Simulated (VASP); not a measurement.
MnS: single point with RPBE+U

MnS:

```
Mn S
1.0
     0.00000    2.47346    2.47346
     2.47346    0.00000    2.47346
     2.47346    2.47346    0.00000
Mn S
1 1
Direct
  0.00000 0.00000 0.00000
  0.75000 0.75000 0.75000
```

```yaml
Program: VASP 6.6.1
Task: single point
Functional: RPBE
Potentials_or_basis: VASP PAW PBE potentials, release 64 (Mn_pv, S)
Cutoff: 520 eV
k_mesh: 9 × 9 × 9
Occupations: fermi-dirac, width 0.05 eV
Spin: collinear spin, ferromagnetic start
Starting_moments: "[4.0, 0.0] μB"
Hubbard_terms: Mn d U = 7.0 eV
Dipole_correction: no
Further_INCAR_settings: ALGO = Fast; EDIFF = 1e-06; NBANDS = 20
```

The pressure is 71.9 GPa, the net moment is 4.91 μB per cell and the site moments are Mn +4.53; S +0.03 μB. The valence electrons inside the program's atomic spheres are Mn 11.87; S 4.05.

Levels at points of the mesh, in eV from the Fermi level:
Spin up:
| k point | band 8 | band 9 | band 10 | band 11 | band 12 | band 13 | band 14 | band 15 | band 16 | band 17 |
| --- | --- | --- | --- | --- | --- | --- | --- | --- | --- | --- |
| (0.00, 0.00, 0.00) | -6.69 | -6.69 | 0.47 | 0.47 | 0.47 | 2.65 | 6.39 | 6.39 | 6.39 | 11.27 |
Spin down:
```
           k point  band 5  band 6  band 7  band 8  band 9  band 10
(0.00, 0.00, 0.00)   -3.86   -3.86   -3.86    2.88    2.88     3.45
```

Eigenvalues of the final occupation matrices:
```tsv
site	spin	trace	eigenvalues
site 1 d	1	4.73	0.94 0.94 0.95 0.95 0.95
site 1 d	2	0.35	0.03 0.03 0.10 0.10 0.10
```

Wall time 110 s on 1 thread of Oxide Virtual Turin-like Processor, on a shared host, peak memory 0.15 GiB.

Caveat: the cell stands under pressure; the PAW data sets were made with another functional, which shifts forces and pressure a little; a cell with one magnetic atom can't hold antiferromagnetic order, which such compounds often take. The state reached can hang on the start; a lower one may exist.
